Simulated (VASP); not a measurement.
# NaF (Villiaumite) (Fm-3m) in VASP: single point with PBEsol

Aim: the single point of NaF (Villiaumite) with PBEsol.

Everything below comes from runs of VASP 6.6.1. Logs are shortened: lines on timing, memory, paths and dates and some standing lists are left out, and cuts for length are marked.

## 1. The cell of the first run

Symmetry: Fm-3m, No. 225, cubic system. The conventional cell has a = 4.640 Å, b = 4.640 Å, c = 4.640 Å, α = 90.00°, β = 90.00°, γ = 90.00°. Na (site symmetry m-3m) has 6 F at 2.32 Å within 3.1 Å. Within 3.1 Å of F (site symmetry m-3m) lie 6 Na at 2.32 Å.

## 2. Single point, PBEsol

INCAR

```
  PREC = Accurate
  ENCUT = 600
  EDIFF = 1E-6
  ISMEAR = -1
  SIGMA = 0.02
  LREAL = F
  LASPH = T
  NELM = 120
  ALGO = Normal
  ISIF = 2
  LWAVE = F
  LCHARG = F
  GGA = PS
  NBANDS = 14
  GGA_COMPAT = F
```

KPOINTS

```
Automatic mesh
0
Gamma
  7 7 7
```

POSCAR

```
NaF
1.0
    0.0000000000      2.3200000000      2.3200000000
    2.3200000000      0.0000000000      2.3200000000
    2.3200000000      2.3200000000      0.0000000000
Na F
1 1
Direct
    0.0000000000      0.0000000000      0.0000000000
    0.5000000000      0.5000000000      0.5000000000
```

Potentials or basis: VASP PAW PBE potentials, release 64 (Na_pv, F).

Started as:

```console
$ cat potpaw_PBE.64/Na_pv/POTCAR potpaw_PBE.64/F/POTCAR > POTCAR
$ mpirun -np 1 vasp_std > vasp.out
```

OUTCAR:

```text
PREC = Accurate
   ENCUT = 600
   EDIFF = 1E-6
   ISMEAR = -1
   LREAL = F
   LASPH = T
   NELM = 120
   ISIF = 2
   GGA = PS

 ion  position               nearest neighbor table
   1  0.000  0.000  0.000-   2 2.32   2 2.32   2 2.32   2 2.32   2 2.32   2 2.32
   2  0.500  0.500  0.500-   1 2.32   1 2.32   1 2.32   1 2.32   1 2.32   1 2.32

  LATTYP: Found a face centered cubic cell.
 ALAT       =     4.6400000000

  Lattice vectors:

 A1 = (   0.0000000000,   2.3200000000,   2.3200000000)
 A2 = (   2.3200000000,   0.0000000000,   2.3200000000)
 A3 = (   2.3200000000,   2.3200000000,   0.0000000000)

Analysis of symmetry for initial positions (statically):
=====================================================================
 Subroutine PRICEL returns:
 Original cell was already a primitive cell.

 Routine SETGRP: Setting up the symmetry group for a
 face centered cubic supercell.

 Subroutine GETGRP returns: Found 48 space group operations
 (whereof 48 operations were pure point group operations)
 out of a pool of 48 trial point group operations.

The static configuration has the point symmetry O_h .

Analysis of symmetry for dynamics (positions and initial velocities):
=====================================================================
 Subroutine PRICEL returns:
 Original cell was already a primitive cell.

 Routine SETGRP: Setting up the symmetry group for a
 face centered cubic supercell.

 Subroutine GETGRP returns: Found 48 space group operations
 (whereof 48 operations were pure point group operations)
 out of a pool of 48 trial point group operations.

The dynamic configuration has the point symmetry O_h .

 Subroutine INISYM returns: Found 48 space group operations
 (whereof 48 operations are pure point group operations),
 and found     1 'primitive' translations

----------------------------------------------------------------------------------------

                                     Primitive cell

  volume of cell :      24.9743

  direct lattice vectors                    reciprocal lattice vectors
     0.000000000  2.320000000  2.320000000    -0.215517241  0.215517241  0.215517241
     2.320000000  0.000000000  2.320000000     0.215517241 -0.215517241  0.215517241
     2.320000000  2.320000000  0.000000000     0.215517241  0.215517241 -0.215517241

  length of vectors
     3.280975465  3.280975465  3.280975465     0.373286812  0.373286812  0.373286812

  position of ions in fractional coordinates (direct lattice)
     0.000000000  0.000000000  0.000000000
     0.500000000  0.500000000  0.500000000

  ion indices of the primitive-cell ions
   primitive index   ion index
                 1           1
                 2           2

----------------------------------------------------------------------------------------

 KPOINTS: Automatic mesh

Automatic generation of k-mesh.
 Grid dimensions read from file:
 generate k-points for:    7    7    7

 Generating k-lattice:

  Cartesian coordinates                     Fractional coordinates (reciprocal lattice)
    -0.030788177  0.030788177  0.030788177     0.142857143  0.000000000  0.000000000
     0.030788177 -0.030788177  0.030788177     0.000000000  0.142857143  0.000000000
     0.030788177  0.030788177 -0.030788177     0.000000000  0.000000000  0.142857143

  Length of vectors
     0.053326687  0.053326687  0.053326687

  Shift w.r.t. Gamma in fractional coordinates (k-lattice)
     0.000000000  0.000000000  0.000000000

 Subroutine IBZKPT returns following result:
 ===========================================

 Found     20 irreducible k-points:

 Following reciprocal coordinates:
            Coordinates               Weight
  0.000000  0.000000  0.000000      1.000000
  0.142857  0.000000  0.000000      8.000000
  0.285714  0.000000  0.000000      8.000000
  0.428571  0.000000  0.000000      8.000000
  0.142857  0.142857  0.000000      6.000000
  0.285714  0.142857  0.000000     24.000000
[... 12 lines left out ...]
 -0.428571  0.428571  0.142857     24.000000
 -0.285714  0.428571  0.142857     24.000000
   k-points           NKPTS =     20   k-points in BZ     NKDIM =     20   number of bands    NBANDS=     14
   number of dos      NEDOS =    301   number of ions     NIONS =      2
   total plane-waves  NPLWV =  21952
   dimension x,y,z NGX =    28 NGY =   28 NGZ =   28
   dimension x,y,z NGXF=    56 NGYF=   56 NGZF=   56
   ions per type =               1   1
   NGX,Y,Z   is equivalent  to a cutoff of  14.19, 14.19, 14.19 a.u.
   NGXF,Y,Z  is equivalent  to a cutoff of  28.38, 28.38, 28.38 a.u.
 SYSTEM =  unknown system
   PREC   = accura    normal or accurate (medium, high low for compatibility)
   ISTART =      0    job   : 0-new  1-cont  2-samecut
   ICHARG =      2    charge: 1-file 2-atom 10-const
   ISPIN  =      1    spin polarized calculation?
   LNONCOLLINEAR =      F non collinear calculations
   LSORBIT =      F    spin-orbit coupling
   LASPH  =      T    aspherical Exc in radial PAW
   ENCUT  =  600.0 eV  44.10 Ry    6.64 a.u.   6.55  6.55  6.55*2*pi/ulx,y,z
   NELM   =    120;   NELMIN=  2; NELMDL= -5     # of ELM steps
   EDIFF  = 0.1E-05   stopping-criterion for ELM
   LREAL  =      F    real-space projection
   EDIFFG = 0.1E-04   stopping-criterion for IOM
   NSW    =      0    number of steps for IOM
   IBRION =     -1    ionic relax: 0-MD 1-quasi-New 2-CG
   NFREE  =      0    steps in history (QN), initial steepest desc. (CG)
   ISIF   =      2    stress and relaxation
   ISYM   =      2    0-nonsym 1-usesym 2-fastsym
   POTIM  = 0.5000    time-step for ionic-motion
   TEBEG  =    0.0;   TEEND  =   0.0 temperature during run
   PSTRESS=    0.0 pullay stress
   NELECT =      14.0000    total number of electrons
   NUPDOWN=      -1.0000    fix difference up-down
   EMIN   =  10.00;   EMAX   =-10.00  energy-range for DOS
   EFERMI =   0.00;   METHOD = LEGACY
   ISMEAR =    -1;   SIGMA  =   0.02  broadening in eV -4-tet -1-fermi 0-gaus
   EFERMI_NEDOS =   21; number of points for ismear=-14 and -15
   IALGO  =     38    algorithm
   IMIX   =      4    mixing-type and parameters
     AMIX     =   0.40;   BMIX     =  1.00
     AMIX_MAG =   1.60;   BMIX_MAG =  1.00
  volume/ion in A,a.u.               =      12.49        84.27
  Fermi-wavevector in a.u.,A,eV,Ry     =   1.349852  2.550851 24.791186  1.822101
  Thomas-Fermi vector in A             =   2.477405
   LORBIT       =      0    0 simple, 1 ext, 2 COOP (PROOUT), +10 PAW based schemes
   GGA     = PS    functional components
   LHFCALC =     F    Hartree Fock is set to
   AEXX    =    0.0000 exact exchange contribution
   IVDW    =     0    specifies the selected vdW correction
   LEPSILON=     F    determine dielectric tensor
   LRPA    =     F    only Hartree local field effects (RPA)
 non-spin polarized calculation
  energy-cutoff  :      600.00
  volume of cell :       24.97
 maximum number of plane-waves:       869
 NGX is ok and might be reduce to    28
   NGX = 13   NGY = 13   NGZ = 13

 number of electron      14.0000006 magnetization

 Free energy of the ion-electron system (eV)
  ---------------------------------------------------
  ext. energy  EPLUGINS =         0.00000000
  ---------------------------------------------------
  free energy    TOTEN  =        -8.77061915 eV

  energy without entropy =       -8.77061915  energy(sigma->0) =       -8.77061915

 E-fermi :  -1.7941     XC(G=0):  -9.3145

 val. band max:       -2.1952412751   @ k =   0.0000   0.0000   0.0000
 cond. band min:       3.9467796629   @ k =   0.0000   0.0000   0.0000
 fundamental gap:      6.1420209379
 Fermi energy:        -1.7941124121

 k-point     1 :       0.0000    0.0000    0.0000
  band No.  band energies     occupation
      1     -21.2461      2.00000
      2     -20.9747      2.00000
      3     -20.9747      2.00000
      4     -20.9747      2.00000
      5      -2.1952      2.00000
      6      -2.1952      2.00000
      7      -2.1952      2.00000
      8       3.9468      0.00000
      9      16.6226      0.00000
     10      16.6226      0.00000
     11      16.6226      0.00000
     12      19.2982      0.00000
     13      21.6810      0.00000
     14      21.6810      0.00000

 k-point     2 :       0.1429    0.0000    0.0000
  band No.  band energies     occupation
      1     -21.4702      2.00000
      2     -20.9770      2.00000
      3     -20.9770      2.00000
      4     -20.7240      2.00000
      5      -2.5760      2.00000
      6      -2.2444      2.00000
      7      -2.2444      2.00000
      8       4.6503      0.00000
      9      14.5215      0.00000
     10      16.9258      0.00000
     11      16.9258      0.00000
     12      20.9786      0.00000
     13      20.9786      0.00000
     14      21.5161      0.00000

 k-point     3 :       0.2857    0.0000    0.0000
  band No.  band energies     occupation
      1     -21.7100      2.00000
      2     -20.9822      2.00000
      3     -20.9822      2.00000
      4     -20.4236      2.00000
      5      -3.2745      2.00000
      6      -2.3529      2.00000
      7      -2.3529      2.00000
      8       6.2552      0.00000
      9      12.2324      0.00000
     10      17.5115      0.00000
     11      17.5115      0.00000
     12      20.3498      0.00000
     13      20.3498      0.00000
     14      21.8571      0.00000
[... 256 lines left out ...]
 k-point    19 :      -0.4286    0.4286    0.1429
  band No.  band energies     occupation
      1     -21.4371      2.00000
      2     -21.0630      2.00000
      3     -21.0421      2.00000
      4     -20.5923      2.00000
      5      -3.3625      2.00000
      6      -2.7689      2.00000
      7      -2.6647      2.00000
      8       9.8952      0.00000
      9      10.9613      0.00000
     10      12.9724      0.00000
     11      15.8824      0.00000
     12      18.6355      0.00000
     13      23.3035      0.00000
     14      24.1634      0.00000

 k-point    20 :      -0.2857    0.4286    0.1429
  band No.  band energies     occupation
      1     -21.5019      2.00000
      2     -21.0789      2.00000
      3     -21.0392      2.00000
      4     -20.5020      2.00000
      5      -3.1437      2.00000
      6      -3.1046      2.00000
      7      -2.6648      2.00000
      8      10.4381      0.00000
      9      10.8429      0.00000
     10      12.9174      0.00000
     11      15.2773      0.00000
     12      19.7755      0.00000
     13      22.1294      0.00000
     14      24.8075      0.00000

------------------------ aborting loop because EDIFF is reached ----------------------------------------

  FORCE on cell =-STRESS in cart. coord.  units (eV):
  Direction    XX          YY          ZZ          XY          YZ          ZX
  --------------------------------------------------------------------------------------
  -------------------------------------------------------------------------------------
  Total       -0.0776718     -0.0776718     -0.0776718      0.0000000      0.0000000      0.0000000
  in kB       -4.9828727     -4.9828727     -4.9828727      0.0000000      0.0000000      0.0000000
  external PRESSURE =      -4.9828727 kB  Pullay stress =       0.0000000 kB

 VOLUME and BASIS-vectors are now :
 -----------------------------------------------------------------------------
  energy-cutoff  :      600.00
  volume of cell :       24.97
      direct lattice vectors                 reciprocal lattice vectors
     0.000000000  2.320000000  2.320000000    -0.215517241  0.215517241  0.215517241
     2.320000000  0.000000000  2.320000000     0.215517241 -0.215517241  0.215517241
     2.320000000  2.320000000  0.000000000     0.215517241  0.215517241 -0.215517241

 POSITION                                       TOTAL-FORCE (eV/Angst)
 -----------------------------------------------------------------------------------
      0.00000      0.00000      0.00000         0.000000     -0.000000     -0.000000
      2.32000      2.32000      2.32000        -0.000000      0.000000      0.000000
 -----------------------------------------------------------------------------------
    total drift:                                0.000000      0.000000      0.000000

  FREE ENERGIE OF THE ION-ELECTRON SYSTEM (eV)
  ---------------------------------------------------
  free  energy   TOTEN  =        -8.7706191521 eV

  energy  without entropy=       -8.7706191520  energy(sigma->0) =       -8.77061915
```

Run time: 7.5 s. Hardware: 1 thread of Intel Xeon Platinum 8559C (Emerald Rapids), shared host; peak memory 0.15 GiB.

What came out:

| Property | Result |
| --- | --- |
| Free energy | -8.7706 eV |
| Pressure | -0.5 GPa |
| Band gap on the k mesh | 6.14 eV, direct |

Caveat: the PAW data sets were made with another functional, which shifts forces and pressure a little.
